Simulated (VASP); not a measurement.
## C: single point with PBE

Crystal: C.

```
C
1.0
     2.46653    0.00000    0.00000
    -1.23327    2.13608    0.00000
     0.00000    0.00000   26.79084
C
12
Direct
  0.66667 0.33333 0.95090
  0.66667 0.33333 0.45090
  0.66667 0.33333 0.78059
  0.66667 0.33333 0.28059
  0.00000 0.00000 0.61551
  0.33333 0.66667 0.28059
  0.00000 0.00000 0.11551
  0.66667 0.33333 0.61551
  0.33333 0.66667 0.78059
  0.33333 0.66667 0.11551
  0.33333 0.66667 0.45090
  0.33333 0.66667 0.95090
```

* Program: VASP 6.6.1
* Task: single point
* Functional: PBE
* Potentials or basis: VASP PAW PBE potentials, release 64 (C)
* Cutoff: 520 eV
* k mesh: 18 × 18 × 2
* Occupations: fermi-dirac, width 0.15 eV
* Spin: no spin polarisation
* Dipole correction: no
* Further INCAR settings: ALGO = Fast; EDIFF = 1e-07; NBANDS = 36

```yaml
Pressure: 0.3 GPa
Band_gap_on_the_k_mesh: zero (filled and empty bands touch)
```

Stress tensor (GPa, compression positive):
```
 0.53  0.00  0.00
 0.00  0.53  0.00
 0.00  0.00 -0.08
```

Levels at points of the mesh, in eV from the Fermi level:
| k point | band 21 | band 22 | band 23 | band 24 | band 25 | band 26 | band 27 | band 28 |
| --- | --- | --- | --- | --- | --- | --- | --- | --- |
| (0.00, 0.00, 0.00) | -3.04 | -3.04 | -3.04 | -3.04 | 2.97 | 3.45 | 3.51 | 4.75 |
| (0.50, 0.00, 0.00) | -2.38 | -2.34 | -2.32 | -2.29 | 1.58 | 1.60 | 1.65 | 1.71 |
| (0.00, 0.00, 0.50) | -3.04 | -3.04 | -3.04 | -3.04 | 3.10 | 3.10 | 4.07 | 4.07 |
| (0.50, 0.00, 0.50) | -2.36 | -2.36 | -2.30 | -2.30 | 1.59 | 1.59 | 1.68 | 1.68 |

Wall time 16 min on 1 thread of Oxide Virtual Turin-like Processor (shared host), peak memory 0.36 GiB.

Caveat: this functional lacks dispersion, which binds layers or chains, so the pressure and a relaxed spacing across them are unreliable.
